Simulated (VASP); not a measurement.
# Ga2SnO (Pmm2) in VASP: single point with PBE

Aim: the single point of Ga2SnO with PBE.

Everything below comes from runs of VASP 6.6.1. Logs are shortened: lines on timing, memory, paths and dates and some standing lists are left out, and cuts for length are marked.

## 1. The cell of the first run

The structure is orthorhombic, space group Pmm2 (No. 25). The conventional cell has a = 3.105 Å, b = 4.784 Å, c = 5.240 Å, α = 90.00°, β = 90.00°, γ = 90.00°. Within 2.7 Å of Ga (site symmetry mm2) lie 2 O at 2.01 Å and 2 Ga at 2.57 Å. Within 3.4 Å of Ga (site symmetry mm2) lie 4 Ga at 2.57 to 3.11 Å and 4 Sn at 2.94 to 3.15 Å. Sn (site symmetry mm2) has 2 O at 2.45 Å and 4 Ga at 2.94 to 3.15 Å and 2 Sn at 3.11 Å within 3.2 Å. Within 2.7 Å of O (site symmetry mm2) lie 2 Ga at 2.01 Å and 2 Sn at 2.45 Å.

The cell was generated, and may not be a known phase.

## 2. Single point, PBE

Input file INCAR:

```
SYSTEM = Ga2SnO
PREC     = Accurate       ! precision mode
ENCUT    = 600            ! plane-wave cutoff, eV
EDIFF    = 1E-6           ! SCF threshold, eV
ISMEAR   = 0              ! smearing method
SIGMA    = 0.15           ! smearing width, eV
LREAL    = .FALSE.        ! projectors in reciprocal space
LASPH    = .TRUE.         ! aspherical terms in the spheres
NELM     = 120            ! most SCF steps
ALGO     = Normal         ! electronic algorithm
ISIF     = 2              ! what is computed and relaxed
LWAVE    = .FALSE.        ! write WAVECAR
LCHARG   = .FALSE.        ! write CHGCAR
GGA      = PE             ! functional
NBANDS   = 31             ! bands
GGA_COMPAT= .FALSE.
```

Input file KPOINTS:

```
Automatic mesh
0
G
  5 3 3
  0 0 0
```

Input file POSCAR:

```
Ga2SnO
1.0
    3.1054257813      0.0000000000      0.0000000000
    0.0000000000      4.7838508619      0.0000000000
    0.0000000000      0.0000000000      5.2401899878
Ga Sn O
2 1 1
Direct
    0.0000000000      0.5000000000      0.8509746571
    0.0000000000      0.0000000000      0.0319030735
    0.5000000000      0.0000000000      0.5086749387
    0.5000000000      0.5000000000      0.6084463507
```

Potentials or basis: VASP PAW PBE potentials, release 64 (Ga_d, Sn_d, O).

Started as:

```console
$ cat potpaw_PBE.64/Ga_d/POTCAR potpaw_PBE.64/Sn_d/POTCAR potpaw_PBE.64/O/POTCAR > POTCAR
$ mpirun -np 1 vasp_std > vasp.out
```

OUTCAR:

```text
SYSTEM = Ga2SnO
   PREC = Accurate
   ENCUT = 600
   EDIFF = 1E-6
   ISMEAR = 0
   LREAL = .FALSE.
   LASPH = .TRUE.
   NELM = 120
   ISIF = 2
   GGA = PE

 ion  position               nearest neighbor table
   1  0.000  0.500  0.851-   4 2.01   4 2.01   2 2.57   2 2.57
   2  0.000  0.000  0.032-   1 2.57   1 2.57   3 2.94   3 2.94   3 3.15   3 3.15
   3  0.500  0.000  0.509-   4 2.45   4 2.45   2 2.94   2 2.94   2 3.15   2 3.15
   4  0.500  0.500  0.608-   1 2.01   1 2.01   3 2.45   3 2.45

  LATTYP: Found a simple orthorhombic cell.
 ALAT       =     3.1054257813
 B/A-ratio  =     1.5404814666
 C/A-ratio  =     1.6874304385

  Lattice vectors:

 A1 = (   3.1054257813,   0.0000000000,   0.0000000000)
 A2 = (   0.0000000000,   4.7838508619,   0.0000000000)
 A3 = (   0.0000000000,   0.0000000000,   5.2401899878)

Analysis of symmetry for initial positions (statically):
=====================================================================
 Subroutine PRICEL returns:
 Original cell was already a primitive cell.

 Routine SETGRP: Setting up the symmetry group for a
 simple orthorhombic supercell.

 Subroutine GETGRP returns: Found  4 space group operations
 (whereof  4 operations were pure point group operations)
 out of a pool of  8 trial point group operations.

The static configuration has the point symmetry C_2v.

Analysis of symmetry for dynamics (positions and initial velocities):
=====================================================================
 Subroutine PRICEL returns:
 Original cell was already a primitive cell.

 Routine SETGRP: Setting up the symmetry group for a
 simple orthorhombic supercell.

 Subroutine GETGRP returns: Found  4 space group operations
 (whereof  4 operations were pure point group operations)
 out of a pool of  8 trial point group operations.

The dynamic configuration has the point symmetry C_2v.

 Subroutine INISYM returns: Found  4 space group operations
 (whereof  4 operations are pure point group operations),
 and found     1 'primitive' translations

----------------------------------------------------------------------------------------

                                     Primitive cell

  volume of cell :      77.8477

  direct lattice vectors                    reciprocal lattice vectors
     3.105425781  0.000000000  0.000000000     0.322017034  0.000000000  0.000000000
     0.000000000  4.783850862  0.000000000     0.000000000  0.209036617  0.000000000
     0.000000000  0.000000000  5.240189988     0.000000000  0.000000000  0.190832776

  length of vectors
     3.105425781  4.783850862  5.240189988     0.322017034  0.209036617  0.190832776

  position of ions in fractional coordinates (direct lattice)
     0.000000000  0.500000000  0.850974657
     0.000000000  0.000000000  0.031903073
     0.500000000  0.000000000  0.508674939
     0.500000000  0.500000000  0.608446351

  ion indices of the primitive-cell ions
   primitive index   ion index
                 1           1
                 2           2
                 3           3
                 4           4

----------------------------------------------------------------------------------------

 KPOINTS: Automatic mesh

Automatic generation of k-mesh.
 Grid dimensions read from file:
 generate k-points for:    5    3    3

 Generating k-lattice:

  Cartesian coordinates                     Fractional coordinates (reciprocal lattice)
     0.064403407  0.000000000  0.000000000     0.200000000  0.000000000  0.000000000
     0.000000000  0.069678872  0.000000000     0.000000000  0.333333333  0.000000000
     0.000000000  0.000000000  0.063610925     0.000000000  0.000000000  0.333333333

  Length of vectors
     0.064403407  0.069678872  0.063610925

  Shift w.r.t. Gamma in fractional coordinates (k-lattice)
     0.000000000  0.000000000  0.000000000

 Subroutine IBZKPT returns following result:
 ===========================================

 Found     12 irreducible k-points:

 Following reciprocal coordinates:
            Coordinates               Weight
  0.000000  0.000000  0.000000      1.000000
  0.200000  0.000000  0.000000      2.000000
  0.400000  0.000000  0.000000      2.000000
  0.000000  0.333333  0.000000      2.000000
  0.200000  0.333333  0.000000      4.000000
  0.400000  0.333333  0.000000      4.000000
  0.000000  0.000000  0.333333      2.000000
  0.200000  0.000000  0.333333      4.000000
  0.400000  0.000000  0.333333      4.000000
  0.000000  0.333333  0.333333      4.000000
  0.200000  0.333333  0.333333      8.000000
  0.400000  0.333333  0.333333      8.000000
   k-points           NKPTS =     12   k-points in BZ     NKDIM =     12   number of bands    NBANDS=     31
   number of dos      NEDOS =    301   number of ions     NIONS =      4
   total plane-waves  NPLWV =  47040
   dimension x,y,z NGX =    28 NGY =   40 NGZ =   42
   dimension x,y,z NGXF=    56 NGYF=   80 NGZF=   84
   ions per type =               2   1   1
   NGX,Y,Z   is equivalent  to a cutoff of  14.99, 13.90, 13.32 a.u.
   NGXF,Y,Z  is equivalent  to a cutoff of  29.98, 27.80, 26.65 a.u.
 SYSTEM =  Ga2SnO
   PREC   = accura    normal or accurate (medium, high low for compatibility)
   ISTART =      0    job   : 0-new  1-cont  2-samecut
   ICHARG =      2    charge: 1-file 2-atom 10-const
   ISPIN  =      1    spin polarized calculation?
   LNONCOLLINEAR =      F non collinear calculations
   LSORBIT =      F    spin-orbit coupling
   LASPH  =      T    aspherical Exc in radial PAW
   ENCUT  =  600.0 eV  44.10 Ry    6.64 a.u.   6.20  9.55 10.47*2*pi/ulx,y,z
   NELM   =    120;   NELMIN=  2; NELMDL= -5     # of ELM steps
   EDIFF  = 0.1E-05   stopping-criterion for ELM
   LREAL  =      F    real-space projection
   EDIFFG = 0.1E-04   stopping-criterion for IOM
   NSW    =      0    number of steps for IOM
   IBRION =     -1    ionic relax: 0-MD 1-quasi-New 2-CG
   NFREE  =      0    steps in history (QN), initial steepest desc. (CG)
   ISIF   =      2    stress and relaxation
   ISYM   =      2    0-nonsym 1-usesym 2-fastsym
   POTIM  = 0.5000    time-step for ionic-motion
   TEBEG  =    0.0;   TEEND  =   0.0 temperature during run
   PSTRESS=    0.0 pullay stress
   NELECT =      46.0000    total number of electrons
   NUPDOWN=      -1.0000    fix difference up-down
   EMIN   =  10.00;   EMAX   =-10.00  energy-range for DOS
   EFERMI =   0.00;   METHOD = LEGACY
   ISMEAR =     0;   SIGMA  =   0.15  broadening in eV -4-tet -1-fermi 0-gaus
   EFERMI_NEDOS =   21; number of points for ismear=-14 and -15
   IALGO  =     38    algorithm
   IMIX   =      4    mixing-type and parameters
     AMIX     =   0.40;   BMIX     =  1.00
     AMIX_MAG =   1.60;   BMIX_MAG =  1.00
  volume/ion in A,a.u.               =      19.46       131.34
  Fermi-wavevector in a.u.,A,eV,Ry     =   1.373764  2.596038 25.677294  1.887228
  Thomas-Fermi vector in A             =   2.499252
   LORBIT       =      0    0 simple, 1 ext, 2 COOP (PROOUT), +10 PAW based schemes
   GGA     = PE    functional components
   LHFCALC =     F    Hartree Fock is set to
   AEXX    =    0.0000 exact exchange contribution
   IVDW    =     0    specifies the selected vdW correction
   LEPSILON=     F    determine dielectric tensor
   LRPA    =     F    only Hartree local field effects (RPA)
 non-spin polarized calculation
 Gauss-broadening in eV      SIGMA  =   0.15
  energy-cutoff  :      600.00
  volume of cell :       77.85
 maximum number of plane-waves:      2617
 NGX is ok and might be reduce to    28
   NGX = 13   NGY = 19   NGZ = 21

 number of electron      46.0000011 magnetization

 Free energy of the ion-electron system (eV)
  ---------------------------------------------------
  ext. energy  EPLUGINS =         0.00000000
  ---------------------------------------------------
  free energy    TOTEN  =       -16.73728913 eV

  energy without entropy =      -16.72025722  energy(sigma->0) =      -16.72877318

 E-fermi :   5.3185     XC(G=0): -10.1940

 val. band max:        5.1926967322   @ k =   0.0000   0.0000   0.0000
 cond. band min:       5.3288161057   @ k =   0.4000   0.3333   0.0000
 fundamental gap:      0.1361193735
 Fermi energy:         5.3185207676

 k-point     1 :       0.0000    0.0000    0.0000
  band No.  band energies     occupation
      1     -16.3465      2.00000
      2     -16.2013      2.00000
      3     -16.1654      2.00000
      4     -16.1177      2.00000
      5     -16.0830      2.00000
      6     -13.4402      2.00000
[... 23 lines left out ...]
     30      14.4348      0.00000
     31      14.7273      0.00000

 k-point     2 :       0.2000    0.0000    0.0000
  band No.  band energies     occupation
      1     -16.2722      2.00000
      2     -16.1662      2.00000
      3     -16.1611      2.00000
      4     -16.1540      2.00000
      5     -16.1228      2.00000
      6     -13.3347      2.00000
[... 23 lines left out ...]
     30      13.3601      0.00000
     31      14.2393      0.00000

 k-point     3 :       0.4000    0.0000    0.0000
  band No.  band energies     occupation
      1     -16.2210      2.00000
      2     -16.2122      2.00000
      3     -16.1863      2.00000
      4     -16.1539      2.00000
      5     -16.0394      2.00000
      6     -13.1630      2.00000
[... 23 lines left out ...]
     30      12.2820      0.00000
     31      12.9221      0.00000

 k-point     4 :       0.0000    0.3333    0.0000
  band No.  band energies     occupation
      1     -16.3191      2.00000
      2     -16.1871      2.00000
      3     -16.1665      2.00000
      4     -16.1187      2.00000
      5     -16.0830      2.00000
      6     -13.4625      2.00000
[... 227 lines left out ...]
     30      13.3740      0.00000
     31      14.7523      0.00000

 k-point    11 :       0.2000    0.3333    0.3333
  band No.  band energies     occupation
      1     -16.2283      2.00000
      2     -16.1733      2.00000
      3     -16.1554      2.00000
      4     -16.1550      2.00000
      5     -16.1232      2.00000
      6     -13.3620      2.00000
[... 23 lines left out ...]
     30      12.5028      0.00000
     31      14.1326      0.00000

 k-point    12 :       0.4000    0.3333    0.3333
  band No.  band energies     occupation
      1     -16.2145      2.00000
      2     -16.1887      2.00000
      3     -16.1814      2.00000
      4     -16.1568      2.00000
      5     -16.0324      2.00000
      6     -13.2086      2.00000
[... 23 lines left out ...]
     30      11.9482      0.00000
     31      14.0476      0.00000

------------------------ aborting loop because EDIFF is reached ----------------------------------------

  FORCE on cell =-STRESS in cart. coord.  units (eV):
  Direction    XX          YY          ZZ          XY          YZ          ZX
  --------------------------------------------------------------------------------------
  -------------------------------------------------------------------------------------
  Total        0.1404429      0.0574885      0.0291731      0.0000000      0.0000000      0.0000000
  in kB        2.8904442      1.1831670      0.6004099      0.0000000      0.0000000      0.0000000
  external PRESSURE =       1.5580070 kB  Pullay stress =       0.0000000 kB

 VOLUME and BASIS-vectors are now :
 -----------------------------------------------------------------------------
  energy-cutoff  :      600.00
  volume of cell :       77.85
      direct lattice vectors                 reciprocal lattice vectors
     3.105425781  0.000000000  0.000000000     0.322017034  0.000000000  0.000000000
     0.000000000  4.783850862  0.000000000     0.000000000  0.209036617  0.000000000
     0.000000000  0.000000000  5.240189988     0.000000000  0.000000000  0.190832776

 POSITION                                       TOTAL-FORCE (eV/Angst)
 -----------------------------------------------------------------------------------
      0.00000      2.39193      4.45927         0.000000      0.000000      0.041799
      0.00000      0.00000      0.16718         0.000000      0.000000      0.007473
      1.55271      0.00000      2.66555         0.000000      0.000000     -0.025361
      1.55271      2.39193      3.18837         0.000000      0.000000     -0.023911
 -----------------------------------------------------------------------------------
    total drift:                                0.000000     -0.000000      0.000818

  FREE ENERGIE OF THE ION-ELECTRON SYSTEM (eV)
  ---------------------------------------------------
  free  energy   TOTEN  =       -16.7372891336 eV

  energy  without entropy=      -16.7202572222  energy(sigma->0) =      -16.72877318
```

Wall time 43 s (1 thread of Intel Xeon 8481C, shared host); peak memory 0.22 GiB.

Results:

```
Free energy            : -16.7373 eV
Pressure               : 0.2 GPa
Largest force          : 0.042 eV/Å
Band gap on the k mesh : zero (bands 23 and 24 overlap by 1.08 eV)
```

Forces on the atoms (eV/Å):
```
Ga   0.000  0.000  0.042
Ga   0.000  0.000  0.007
Sn   0.000  0.000 -0.025
O    0.000  0.000 -0.024
```

Stress tensor (GPa, compression positive):
```
0.29 0.00 0.00
0.00 0.12 0.00
0.00 0.00 0.06
```

Caveat: the k points lie up to 0.44 Å⁻¹ apart, too coarse for converged energies and pressures of a metal; spin-orbit coupling is left out, which moves the levels of the heavy elements.

The gap in the log of VASP goes by the Fermi energy; the results here count the filled bands.